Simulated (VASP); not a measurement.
# CdS (P3m1) in VASP: notebook, part 3 of 3

VASP 6.6.1.

### Step 6. Dielectric tensor, PBE

File INCAR:

```
SYSTEM = CdS
ALGO = Normal
EDIFF = 1E-8
ENCUT = 520
GGA = PE
ISIF = 2
ISMEAR = 0
LASPH = .True.
LCHARG = .False.
LEPSILON = .True.
LREAL = .False.
LWAVE = .False.
NELM = 100
PREC = Accurate
SIGMA = 0.01
```

File KPOINTS:

```
k-points
0
Gamma
  7 7 5
  0 0 0
```

File POSCAR:

```
CdS
1.0
    4.2611695877      0.0000000000      0.0000000000
   -2.1305847939      3.6902811128      0.0000000000
    0.0000000000      0.0000000000      5.8041729400
Cd S
1 1
Direct
    0.0000000000      0.0000000000      0.4426919200
    0.6666666667      0.3333333333      0.4343080800
```

Potentials or basis: VASP PAW PBE potentials, release 64 (Cd, S).

Launch:

```console
> cat potpaw_PBE.64/Cd/POTCAR potpaw_PBE.64/S/POTCAR > POTCAR
> mpirun -np 1 vasp_std > vasp.out
```

OUTCAR:

```text
SYSTEM = CdS
   EDIFF = 1E-8
   ENCUT = 520
   GGA = PE
   ISIF = 2
   ISMEAR = 0
   LASPH = .True.
   LEPSILON = .True.
   LREAL = .False.
   NELM = 100
   PREC = Accurate

 ion  position               nearest neighbor table
   1  0.000  0.000  0.443-   2 2.46   2 2.46   2 2.46
   2  0.667  0.333  0.434-   1 2.46   1 2.46   1 2.46

  LATTYP: Found a hexagonal cell.
 ALAT       =     4.2611695877
 C/A-ratio  =     1.3621079426

  Lattice vectors:

 A1 = (   4.2611695877,   0.0000000000,   0.0000000000)
 A2 = (  -2.1305847939,   3.6902811128,   0.0000000000)
 A3 = (   0.0000000000,   0.0000000000,   5.8041729400)

Analysis of symmetry for initial positions (statically):
=====================================================================
 Subroutine PRICEL returns:
 Original cell was already a primitive cell.

 Routine SETGRP: Setting up the symmetry group for a
 hexagonal supercell.

 Subroutine GETGRP returns: Found  6 space group operations
 (whereof  6 operations were pure point group operations)
 out of a pool of 24 trial point group operations.

The static configuration has the point symmetry C_3v.

Analysis of symmetry for dynamics (positions and initial velocities):
=====================================================================
 Subroutine PRICEL returns:
 Original cell was already a primitive cell.

 Routine SETGRP: Setting up the symmetry group for a
 hexagonal supercell.

 Subroutine GETGRP returns: Found  6 space group operations
 (whereof  6 operations were pure point group operations)
 out of a pool of 24 trial point group operations.

The dynamic configuration has the point symmetry C_3v.

 Subroutine INISYM returns: Found  6 space group operations
 (whereof  6 operations are pure point group operations),
 and found     1 'primitive' translations

----------------------------------------------------------------------------------------

                                     Primitive cell

  volume of cell :      91.2701

  direct lattice vectors                    reciprocal lattice vectors
     4.261169588  0.000000000  0.000000000     0.234677353  0.135491033  0.000000000
    -2.130584794  3.690281113  0.000000000     0.000000000  0.270982066  0.000000000
     0.000000000  0.000000000  5.804172940     0.000000000  0.000000000  0.172289835

  length of vectors
     4.261169588  4.261169588  5.804172940     0.270982066  0.270982066  0.172289835

  position of ions in fractional coordinates (direct lattice)
     0.000000000  0.000000000  0.442691920
     0.666666667  0.333333333  0.434308080

  ion indices of the primitive-cell ions
   primitive index   ion index
                 1           1
                 2           2

[... 492 lines left out ...]
      3      -9.5828      2.00000
      4      -9.3197      2.00000
      5      -9.2617      2.00000
      6      -8.9571      2.00000
      7      -4.5710      2.00000
      8      -2.9509      2.00000
      9      -2.8103      2.00000
     10       1.5045      0.00000
     11       2.6240      0.00000
     12       4.6910      0.00000
     13       6.0534      0.00000

 [... further k-points ...]

  FORCE on cell =-STRESS in cart. coord.  units (eV):
  Direction    XX          YY          ZZ          XY          YZ          ZX
  --------------------------------------------------------------------------------------
  -------------------------------------------------------------------------------------
  Total       -0.0502989     -0.0502989     -0.0032950      0.0000000      0.0000000     -0.0000000
  in kB       -0.8829586     -0.8829586     -0.0578408      0.0000000      0.0000000     -0.0000000
  external PRESSURE =      -0.6079193 kB  Pullay stress =       0.0000000 kB

 VOLUME and BASIS-vectors are now :
 -----------------------------------------------------------------------------
  energy-cutoff  :      520.00
  volume of cell :       91.27
      direct lattice vectors                 reciprocal lattice vectors
     4.261169588  0.000000000  0.000000000     0.234677353  0.135491033  0.000000000
    -2.130584794  3.690281113  0.000000000     0.000000000  0.270982066  0.000000000
     0.000000000  0.000000000  5.804172940     0.000000000  0.000000000  0.172289835

 POSITION                                       TOTAL-FORCE (eV/Angst)
 -----------------------------------------------------------------------------------
      0.00000      0.00000      2.56946        -0.000000      0.000000     -0.002427
      2.13058      1.23009      2.52080         0.000000      0.000000      0.002427
 -----------------------------------------------------------------------------------
    total drift:                                0.000001     -0.000000      0.000037

  FREE ENERGIE OF THE ION-ELECTRON SYSTEM (eV)
  ---------------------------------------------------
  free  energy   TOTEN  =        -5.6488653053 eV

  energy  without entropy=       -5.6488653053  energy(sigma->0) =       -5.64886531

 HEAD OF MICROSCOPIC STATIC DIELECTRIC TENSOR (INDEPENDENT PARTICLE, excluding Hartree and local field effects)
 ------------------------------------------------------
           5.851402    -0.000000    -0.000000
          -0.000000     5.851402    -0.000000
          -0.000000    -0.000000     2.470117
 ------------------------------------------------------

 Free energy of the ion-electron system (eV)
  ---------------------------------------------------
  ---------------------------------------------------
  free energy    TOTEN  =        -1.25734007 eV

  energy without entropy =       -1.25734007

------------------------ aborting loop because EDIFF is reached ----------------------------------------

--------------------------------------- Ionic step        2  -------------------------------------------

------------------------ aborting loop because EDIFF is reached ----------------------------------------

--------------------------------------- Ionic step        3  -------------------------------------------

 Free energy of the ion-electron system (eV)
  ---------------------------------------------------
  ---------------------------------------------------
  free energy    TOTEN  =        -0.24912140 eV

  energy without entropy =       -0.24912140

------------------------ aborting loop because EDIFF is reached ----------------------------------------

 PIEZOELECTRIC TENSOR FIELD DIRECTION 3  (e Angst)
 -----------------------------------------------------------------------------
     0.01405 -0.00000  0.00000           (  0.00376 -0.00000  0.00000)
    -0.00000  0.01405 -0.00000           ( -0.00000  0.00376  0.00000)
     0.00000  0.00000 -0.00872           (  0.00000  0.00000  0.00588)

 PIEZOELECTRIC TENSOR FIELD DIRECTION 3  (C/m^2)
 -----------------------------------------------------------------------------
     0.00247 -0.00000  0.00000
    -0.00000  0.00247 -0.00000
     0.00000  0.00000 -0.00153

 MACROSCOPIC STATIC DIELECTRIC TENSOR (including local field effects in DFT)
 ------------------------------------------------------
           5.666155    -0.000000     0.000000
          -0.000000     5.666155     0.000000
           0.000000     0.000000     1.852844
 ------------------------------------------------------

 PIEZOELECTRIC TENSOR (including local field effects)  for field in x, y, z        (e  Angst)
          XX          YY          ZZ          XY          YZ          ZX
  --------------------------------------------------------------------------------
  x     0.00000    -0.00000     0.00000    -2.26757    -0.00000     0.10972
  y    -2.26757     2.26757    -0.00000    -0.00000     0.10972    -0.00000
  z     0.01405     0.01405    -0.00872    -0.00000     0.00000     0.00000

 PIEZOELECTRIC TENSOR (including local field effects)  for field in x, y, z        (C/m^2)
          XX          YY          ZZ          XY          YZ          ZX
  --------------------------------------------------------------------------------
  x     0.00000    -0.00000     0.00000    -0.39806    -0.00000     0.01926
  y    -0.39806     0.39806    -0.00000    -0.00000     0.01926    -0.00000
  z     0.00247     0.00247    -0.00153    -0.00000     0.00000     0.00000

 BORN EFFECTIVE CHARGES (including local field effects) (in |e|, cummulative output)
 ---------------------------------------------------------------------------------
 ion    1
    1     2.79876    -0.00000     0.00000
    2    -0.00000     2.79876     0.00000
    3    -0.00000     0.00000     0.46621
 ion    2
    1    -2.79876     0.00000    -0.00000
    2     0.00000    -2.79876    -0.00000
    3     0.00000     0.00000    -0.46621
```

stdout:

```text
POSCAR found type information on POSCAR CdS
 POSCAR found :  2 types and       2 ions
 scaLAPACK will be used
 LDA part: xc-table for (Slater+PW92), standard interpolation
 POSCAR, INCAR and KPOINTS ok, starting setup
 FFT: planning ... GRIDC
 FFT: planning ... GRID_SOFT
 FFT: planning ... GRID
 WAVECAR not read
 entering main loop
 Linear response reoptimize wavefunctions to high precision
 Linear response G [H, r] |phi>, progress :
  Direction:   1
 Linear response G [H, r] |phi>, progress :
  Direction:   2
 Linear response G [H, r] |phi>, progress :
  Direction:   3
 Linear response to external field (no local field effect), progress :
  Direction:   1
 dielectric tensor                  component  1 :     6.028    -0.870    -0.013
 Linear response to external field (no local field effect), progress :
  Direction:   2
 dielectric tensor                  component  2 :    -0.869     5.675    -0.066
 Linear response to external field (no local field effect), progress :
  Direction:   3
 dielectric tensor                  component  3 :    -0.013    -0.066     2.470
 Linear response to external field, progress :
  Direction:   1
 dielectric tensor                  component  1 :     5.666    -0.000    -0.000
 Linear response to external field, progress :
  Direction:   2
 dielectric tensor                  component  2 :    -0.835     5.666     0.000
 Linear response to external field, progress :
  Direction:   3
 dielectric tensor                  component  3 :    -0.016    -0.063     1.853
 Born effective charges drift removed
```

Wall time 3.5 min (1 thread of Intel Xeon 6975P-C (Granite Rapids), shared host); peak memory 0.48 GiB.

Results:

```yaml
Band_gap_on_the_k_mesh: 1.47 eV, indirect (the least direct gap lies 3.9 meV higher)
Electronic_dielectric_tensor_diagonal: 5.67, 5.67, 1.85
Born_charges_mean_of_the_diagonal: Cd +2.02; S -2.02 e
```

Levels at points of the mesh, in eV from the valence-band top:
```tsv
k point	band 7	band 8	band 9	band 10	band 11	band 12
(0.00, 0.00, 0.00)	-1.05	0.00	0.00	1.47	5.58	6.93
```

Electronic dielectric tensor:
```
5.67 0.00 0.00
0.00 5.67 0.00
0.00 0.00 1.85
```

Born effective charge tensors (e):
atom 1, Cd
```
2.80 0.00 0.00
0.00 2.80 0.00
0.00 0.00 0.47
```
atom 2, S
```
-2.80  0.00  0.00
 0.00 -2.80  0.00
 0.00  0.00 -0.47
```

A k mesh can miss the band edges.

### Step 7. Elastic constants, LDA

File INCAR:

```
PREC = Accurate
ENCUT = 600
EDIFF = 1E-8
ISMEAR = 0
SIGMA = 0.01
LREAL = False
LASPH = True
NELM = 100
ALGO = Normal
ISIF = 3
LWAVE = False
LCHARG = True
GGA = CA
IBRION = 6
NFREE = 2
POTIM = 0.015
NSW = 1
```

File KPOINTS:

```
Automatic mesh
0
Gamma
  5 5 4
```

POSCAR is that of step 6.

Potentials or basis: VASP PAW LDA potentials, release 64 (Cd, S).

Launch:

```console
> cat potpaw_LDA.64/Cd/POTCAR potpaw_LDA.64/S/POTCAR > POTCAR
> mpirun -np 1 vasp_std > vasp.out
```

Run time: 5.8 min. Hardware: 1 thread of Intel Xeon 6975P-C (Granite Rapids), shared host; peak memory 0.29 GiB.

It converged, with:

- Voigt bulk modulus: 24 GPa
- Highest phonon frequency at Γ, LO-TO splitting left out: 275 cm⁻¹

Phonon frequencies in cm⁻¹ (negative: imaginary):
| q point | frequencies |
| --- | --- |
| (0.000, 0.000, 0.000) | 0 0 0 72 275 275 |

Elastic tensor in Voigt notation (GPa, in the Cartesian axes of the cell as first typed):
```
74 37 -2  0  0  0
37 74 -2  0  0  0
-2 -2 -1  0  0  0
 0  0  0  1  0  0
 0  0  0  0  1  0
 0  0  0  0  0 18
```

Clamped-ion elastic tensor (GPa):
```
87 24 -2 -1  0  0
24 87 -2  1  0  0
-2 -2 -1  0  0  0
-1  1  0  1  0  0
 0  0  0  0  1 -1
 0  0  0  0 -1 32
```

On the elastic constants: the pressures along x, y and z are −3.4, −3.4 and −0.13 GPa, from the first "in kB" line of OUTCAR. That line isn't among those quoted here. VASP's IBRION = 6 tables leave the pressure out of the nine constants of the upper-left block (C11, C12, …, C33). This is a convention, and it matters only for a stressed cell: the moduli and the test of stability need the slopes of stress against strain, which include it. So each of those nine had the mean of the pressures along its two axes added, and the others, such as C44, are unchanged. For a stress that isn't hydrostatic this is approximate, and the constants may still be off by about 3.2 GPa. That makes C11 74 GPa in place of 77, and the Voigt bulk modulus 24 GPa in place of 26.

Caveat: the cell is under stress, which shifts elastic constants; the elastic tensor has a negative eigenvalue, so either the cell is unstable as it stands or the mesh is too thin.

### Step 8. Overview

| task | level | potentials or basis | k mesh | cutoff (eV) | ions in elastic constants | gap on the mesh (eV) |
| --- | --- | --- | --- | --- | --- | --- |
| vibrations by perturbation theory | LDA | VASP PAW LDA potentials, release 64 (Cd, S) | 5 × 5 × 4 | 520 | - | - |
| vibrations by perturbation theory | PBE | VASP PAW PBE potentials, release 64 (Cd, S) | 5 × 5 × 4 | 520 | - | - |
| vibrations by perturbation theory | PBEsol | VASP PAW PBE potentials, release 64 (Cd, S) | 5 × 5 × 4 | 520 | - | - |
| dielectric tensor | LDA | VASP PAW LDA potentials, release 64 (Cd, S) | 7 × 7 × 5 | 520 | - | 1.29 |
| dielectric tensor | PBE | VASP PAW PBE potentials, release 64 (Cd, S) | 7 × 7 × 5 | 520 | - | 1.47 |
| elastic constants | LDA | VASP PAW LDA potentials, release 64 (Cd, S) | 5 × 5 × 4 | 600 | relaxed | - |

Alike in all rows: no spin polarisation; cell as given; smearing gaussian 0.01 eV.

Caveats: the cell wasn't relaxed at this level first, which shifts response properties (some runs); the PAW data sets were made with another functional, which shifts forces and pressure a little (some runs); the cell is under stress, which shifts elastic constants (some runs); the elastic tensor has a negative eigenvalue, so either the cell is unstable as it stands or the mesh is too thin (some runs).

Absolute energies hang on the potentials; compare differences alone.
